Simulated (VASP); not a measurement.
# CF4 in VASP: single point with r2SCAN+D3(BJ)

Aim: the single point of CF4 with r2SCAN+D3(BJ).

All numbers are computed with VASP 6.6.1; they aren't measurements. Logs are shortened: lines on timing, memory, paths and dates and some standing lists are left out, and cuts for length are marked.

**1. The cell of the first run**

The cell holds an amorphous packing of atoms, 40 atoms: a = 8.351 Å, b = 8.351 Å, c = 8.351 Å, α = 90.00°, β = 90.00°, γ = 90.00°.

**2. Single point, r2SCAN+D3(BJ)**

The input, POSCAR:

```
CF4
1.0
    8.3510380000      0.0000000000      0.0000000000
    0.0000000000      8.3510380000      0.0000000000
    0.0000000000      0.0000000000      8.3510380000
C F
8 32
Direct
    0.6991613434      0.4701256291      0.3172348071
    0.0664199303      0.0380689223      0.8947092522
    0.2712128282      0.5767926197      0.6878745952
    0.5243325410      1.0116291077      0.5336568925
    0.9943898442      0.9159749773      0.3884324956
    0.5759134495     -0.0252048070      0.0701194962
    0.2376231952      0.4481262844      0.1590302978
    0.8081563423      0.5754554454      0.8144884917
    0.6314682679      0.4155636531      0.1849904385
    0.8558923565      0.4485990530      0.3097594115
    0.6677693786      0.6248983016      0.3317335071
    0.6417183642      0.3916450328      0.4426270933
    0.1260453573      0.1846948482      0.8917590997
    0.1216244375     -0.0434705660      0.7710741306
    0.1100535256     -0.0345821798      1.0285198891
   -0.0916789422      0.0465176179      0.8873593438
    0.3359293733      0.6630086909      0.8047200256
    0.1730106069      0.4690712681      0.7504302961
    0.1899699523      0.6718208658      0.5904608803
    0.3851615973      0.5025704632      0.6056892472
    0.6295879830      1.0969757398      0.6170103886
    0.4348904649      0.9248976900      0.6313887553
    0.4318112888      1.1097743706      0.4498383708
    0.6015825288      0.9135905469      0.4358645098
    0.9169248078      0.8689922155      0.5184381230
    0.8998500373      1.0084814442      0.3007706062
    1.1230021250      0.9983578139      0.4301941808
    1.0373044004      0.7886234893      0.3040716141
    0.6754090821     -0.1468965701      0.0889596797
    0.4407890173     -0.0545713837      0.1475780631
    0.6422531434      0.1070881125      0.1262362144
    0.5441431123     -0.0062356860     -0.0837881546
    0.3219261873      0.5390094593      0.2580609457
    0.1576709455      0.3387987631      0.2422314957
    0.1360401115      0.5397679981      0.0793722754
    0.3355270279      0.3751249813      0.0573399721
    0.8458967900      0.4776672295      0.9332048185
    0.6505189881      0.5960962420      0.8102256732
    0.8791010199      0.7158749636      0.8378547243
    0.8564342894      0.5135161524      0.6763898528
```

The input, INCAR.step1:

```
SYSTEM = CF4
  PREC = Accurate
  ENCUT = 520
  ISMEAR = -1
  SIGMA = 0.02
  LREAL = Auto
  LASPH = .True.
  NELM = 100
  NBANDS = 154
  GGA = PE
  ALGO = Normal
  EDIFF = 1E-4
  LWAVE = .True.
  LCHARG = .False.
```

The input, INCAR.step2:

```
SYSTEM = CF4
  PREC = Accurate
  ENCUT = 520
  EDIFF = 1E-6
  ISMEAR = -1
  SIGMA = 0.02
  LREAL = Auto
  LASPH = .True.
  NELM = 100
  ALGO = Normal
  ISIF = 2
  LWAVE = .False.
  LCHARG = .True.
  METAGGA = R2SCAN
  LMIXTAU = .True.
  IVDW = 12
  VDW_S6 = 1.0
  VDW_S8 = 0.78981345
  VDW_A1 = 0.49484001
  VDW_A2 = 5.73083694
  LELF = .True.
  LVHAR = .True.
  NBANDS = 154
  ISTART = 1
```

The input, KPOINTS:

```
Automatic mesh
0
Gamma
  1 1 1
  0 0 0
```

Potentials or basis: VASP PAW PBE potentials, release 64 (C, F).

Launch:

```console
cat potpaw_PBE.64/C/POTCAR potpaw_PBE.64/F/POTCAR > POTCAR
cp INCAR.step1 INCAR
mpirun -np 1 vasp_gam > vasp.out
cp INCAR.step2 INCAR
mpirun -np 1 vasp_gam > vasp.out
```

OUTCAR:

```text
SYSTEM = CF4
   PREC = Accurate
   ENCUT = 520
   EDIFF = 1E-6
   ISMEAR = -1
   LREAL = Auto
   LASPH = .True.
   NELM = 100
   ISIF = 2
   METAGGA = R2SCAN
   IVDW = 12
   ISTART = 1
 IVDW          = 12

 ion  position               nearest neighbor table
   1  0.699  0.470  0.317-   9 1.32  10 1.32  11 1.32  12 1.33
   2  0.066  0.038  0.895-  14 1.32  13 1.32  15 1.32  16 1.32
   3  0.271  0.577  0.688-  19 1.32  18 1.32  20 1.33  17 1.33
   4  0.524  0.012  0.534-  22 1.32  24 1.32  23 1.33  21 1.33
   5  0.994  0.916  0.388-  27 1.32  25 1.32  28 1.33  26 1.33
   6  0.576  0.975  0.070-  31 1.32  32 1.32  29 1.32  30 1.32
   7  0.238  0.448  0.159-  35 1.32  33 1.32  36 1.33  34 1.33
   8  0.808  0.575  0.814-  37 1.32  40 1.33  38 1.33  39 1.33
   9  0.631  0.416  0.185-   1 1.32
  10  0.856  0.449  0.310-   1 1.32
  11  0.668  0.625  0.332-   1 1.32
  12  0.642  0.392  0.443-   1 1.33
  13  0.126  0.185  0.892-   2 1.32
  14  0.122  0.957  0.771-   2 1.32
[... 24 lines left out ...]
  39  0.879  0.716  0.838-   8 1.33
  40  0.856  0.514  0.676-   8 1.33

  LATTYP: Found a simple cubic cell.
 ALAT       =     8.3510380000

  Lattice vectors:

 A1 = (   8.3510380000,   0.0000000000,   0.0000000000)
 A2 = (   0.0000000000,   8.3510380000,   0.0000000000)
 A3 = (   0.0000000000,   0.0000000000,   8.3510380000)

Analysis of symmetry for initial positions (statically):
=====================================================================
 Subroutine PRICEL returns:
 Original cell was already a primitive cell.

 Routine SETGRP: Setting up the symmetry group for a
 simple cubic supercell.

 Subroutine GETGRP returns: Found  1 space group operations
 (whereof  1 operations were pure point group operations)
 out of a pool of 48 trial point group operations.

The static configuration has the point symmetry C_1 .

Analysis of symmetry for dynamics (positions and initial velocities):
=====================================================================
 Subroutine PRICEL returns:
 Original cell was already a primitive cell.

 Routine SETGRP: Setting up the symmetry group for a
 simple cubic supercell.

 Subroutine GETGRP returns: Found  1 space group operations
 (whereof  1 operations were pure point group operations)
 out of a pool of 48 trial point group operations.

The dynamic configuration has the point symmetry C_1 .
[... 152 lines left out ...]
   LREAL  =      T    real-space projection
   EDIFFG = 0.1E-04   stopping-criterion for IOM
   NSW    =      0    number of steps for IOM
   IBRION =     -1    ionic relax: 0-MD 1-quasi-New 2-CG
   NFREE  =      0    steps in history (QN), initial steepest desc. (CG)
   ISIF   =      2    stress and relaxation
   ISYM   =      2    0-nonsym 1-usesym 2-fastsym
   POTIM  = 0.5000    time-step for ionic-motion
   TEBEG  =    0.0;   TEEND  =   0.0 temperature during run
   PSTRESS=    0.0 pullay stress
   NELECT =     256.0000    total number of electrons
   NUPDOWN=      -1.0000    fix difference up-down
   EMIN   =  10.00;   EMAX   =-10.00  energy-range for DOS
   EFERMI =   0.00;   METHOD = LEGACY
   ISMEAR =    -1;   SIGMA  =   0.02  broadening in eV -4-tet -1-fermi 0-gaus
   EFERMI_NEDOS =   21; number of points for ismear=-14 and -15
   IALGO  =     38    algorithm
   IMIX   =      4    mixing-type and parameters
     AMIX     =   0.40;   BMIX     =  1.00
     AMIX_MAG =   1.60;   BMIX_MAG =  1.00
  volume/ion in A,a.u.               =      14.56        98.26
  Fermi-wavevector in a.u.,A,eV,Ry     =   1.244747  2.352230 21.080794  1.549395
  Thomas-Fermi vector in A             =   2.379000
   LORBIT       =      0    0 simple, 1 ext, 2 COOP (PROOUT), +10 PAW based schemes
   METAGGA = R2SCAN    functional components
   LHFCALC =     F    Hartree Fock is set to
   AEXX    =    0.0000 exact exchange contribution
   IVDW    =    12    specifies the selected vdW correction
   LEPSILON=     F    determine dielectric tensor
   LRPA    =     F    only Hartree local field effects (RPA)
 non-spin polarized calculation
  energy-cutoff  :      520.00
  volume of cell :      582.40
 maximum number of plane-waves:      7830
 NGX is ok and might be reduce to    64
   NGX = 31   NGY = 31   NGZ = 31

 number of electron     255.9999997 magnetization

 Free energy of the ion-electron system (eV)
  ---------------------------------------------------
  ext. energy  EPLUGINS =         0.00000000
  ---------------------------------------------------
  free energy    TOTEN  =      -254.65805646 eV

  energy without entropy =     -254.65805646  energy(sigma->0) =     -254.65805646

 E-fermi :  -5.3507     XC(G=0):  -7.8009

 val. band max:       -5.9306949962   @ k =   0.0000   0.0000   0.0000
 cond. band min:       4.1836666226   @ k =   0.0000   0.0000   0.0000
 fundamental gap:     10.1143616188
 Fermi energy:        -5.3506579893

 k-point     1 :       0.0000    0.0000    0.0000
  band No.  band energies     occupation
      1     -31.9552      2.00000
      2     -31.9064      2.00000
      3     -31.8919      2.00000
      4     -31.8566      2.00000
      5     -31.8429      2.00000
      6     -31.8344      2.00000
[... 132 lines left out ...]
    139       7.8145      0.00000
    140       7.8633      0.00000
 [bands above 140 left out]

------------------------ aborting loop because EDIFF is reached ----------------------------------------

 Edisp (eV)   -0.73922

 E8    (eV) :    -0.1223

  FORCE on cell =-STRESS in cart. coord.  units (eV):
  Direction    XX          YY          ZZ          XY          YZ          ZX
  --------------------------------------------------------------------------------------
  -------------------------------------------------------------------------------------
  Total       8.05589     6.29295     8.06311     0.25018    -0.06276     0.30338
  in kB      22.16168    17.31184    22.18153     0.68825    -0.17265     0.83460
  external pressure =       20.55 kB  Pullay stress =        0.00 kB

 VOLUME and BASIS-vectors are now :
 -----------------------------------------------------------------------------
  energy-cutoff  :      520.00
  volume of cell :      582.40
      direct lattice vectors                 reciprocal lattice vectors
     8.351038000  0.000000000  0.000000000     0.119745593  0.000000000  0.000000000
     0.000000000  8.351038000  0.000000000     0.000000000  0.119745593  0.000000000
     0.000000000  0.000000000  8.351038000     0.000000000  0.000000000  0.119745593

 POSITION                                       TOTAL-FORCE (eV/Angst)
 -----------------------------------------------------------------------------------
      5.83872      3.92604      2.64924        -0.031944      0.015771      0.054968
      0.55468      0.31792      7.47175        -0.005604     -0.007937      0.016081
      2.26491      4.81682      5.74447         0.121979     -0.042270      0.041449
      4.37872      0.09712      4.45659         0.035263      0.139660     -0.005750
      8.30419      7.64934      3.24381         0.006490     -0.019136     -0.063834
      4.80948      8.14055      0.58557        -0.049985      0.011419     -0.006952
[... 32 lines left out ...]
      7.34141      5.97830      6.99696         0.202381      0.313412     -0.006418
      7.15212      4.28839      5.64856         0.102677     -0.109025     -0.336493
 -----------------------------------------------------------------------------------
    total drift:                                0.021150      0.019927      0.021230

  FREE ENERGIE OF THE ION-ELECTRON SYSTEM (eV)
  ---------------------------------------------------
  free  energy   TOTEN  =      -255.3972776816 eV

  energy  without entropy=     -255.3972776816  energy(sigma->0) =     -255.39727768
```

OSZICAR.step1:

```text
N       E                     dE             d eps       ncg     rms          rms(c)
DAV:   1     0.275960285756E+04    0.27596E+04   -0.16798E+05   332   0.166E+03
DAV:   2    -0.694269280501E+01   -0.27665E+04   -0.26977E+04   374   0.434E+02
DAV:   3    -0.213283190214E+03   -0.20634E+03   -0.20560E+03   352   0.125E+02
DAV:   4    -0.217206317090E+03   -0.39231E+01   -0.39148E+01   360   0.189E+01
DAV:   5    -0.217303654744E+03   -0.97338E-01   -0.97265E-01   360   0.288E+00    0.279E+01
DAV:   6    -0.203785968831E+03    0.13518E+02   -0.56708E+01   360   0.219E+01    0.127E+01
DAV:   7    -0.203825965525E+03   -0.39997E-01   -0.38237E+00   352   0.565E+00    0.644E+00
DAV:   8    -0.203838176484E+03   -0.12211E-01   -0.25496E-01   360   0.200E+00    0.129E+00
DAV:   9    -0.203846969630E+03   -0.87931E-02   -0.52717E-02   360   0.746E-01    0.326E-01
DAV:  10    -0.203847101569E+03   -0.13194E-03   -0.58200E-03   360   0.280E-01    0.106E-01
DAV:  11    -0.203847069681E+03    0.31888E-04   -0.51323E-04   328   0.895E-02
   1 F= -.20384707E+03 E0= -.20384707E+03  d E =-.778225E-12
```

Run time: 14 min. Hardware: 1 thread of Oxide Virtual Turin-like, shared host; peak memory 0.58 GiB.

What came out:

* Free energy: -255.3973 eV
* Pressure: 2.1 GPa
* Largest force: 0.631 eV/Å
* Band gap on the k mesh: 10.11 eV
* Dispersion energy per atom: -0.018 eV

Forces in eV/Å, atoms in the order of the input:
```
C   -0.032  0.016  0.055
C   -0.006 -0.008  0.016
C    0.122 -0.042  0.041
C    0.035  0.140 -0.006
C    0.006 -0.019 -0.064
C   -0.050  0.011 -0.007
C    0.013 -0.094  0.016
C   -0.078  0.036 -0.044
F   -0.189 -0.157 -0.431
F    0.608 -0.082 -0.048
F   -0.080  0.469  0.152
F   -0.202 -0.240  0.317
F    0.254  0.578  0.020
F    0.212 -0.315 -0.499
F    0.139 -0.255  0.520
F   -0.623  0.018 -0.031
F    0.109  0.178  0.263
F   -0.248 -0.334  0.155
F   -0.284  0.325 -0.342
F    0.273 -0.135 -0.111
F    0.213  0.143  0.179
F   -0.342 -0.197  0.319
F   -0.192  0.281 -0.198
F    0.237 -0.218 -0.366
F   -0.287 -0.175  0.470
F   -0.306  0.317 -0.257
F    0.493  0.257  0.124
F    0.123 -0.397 -0.269
F    0.378 -0.498  0.056
F   -0.517 -0.123  0.270
F    0.193  0.448  0.244
F   -0.112  0.055 -0.570
F    0.312  0.278  0.384
F   -0.153 -0.287  0.206
F   -0.357  0.259 -0.266
F    0.244 -0.139 -0.275
F    0.082 -0.360  0.295
F   -0.293  0.065  0.026
F    0.202  0.313 -0.006
F    0.103 -0.109 -0.336
```

Caveat: the k points lie up to 0.75 Å⁻¹ apart; the PAW data sets were made with another functional, which shifts forces and pressure a little.
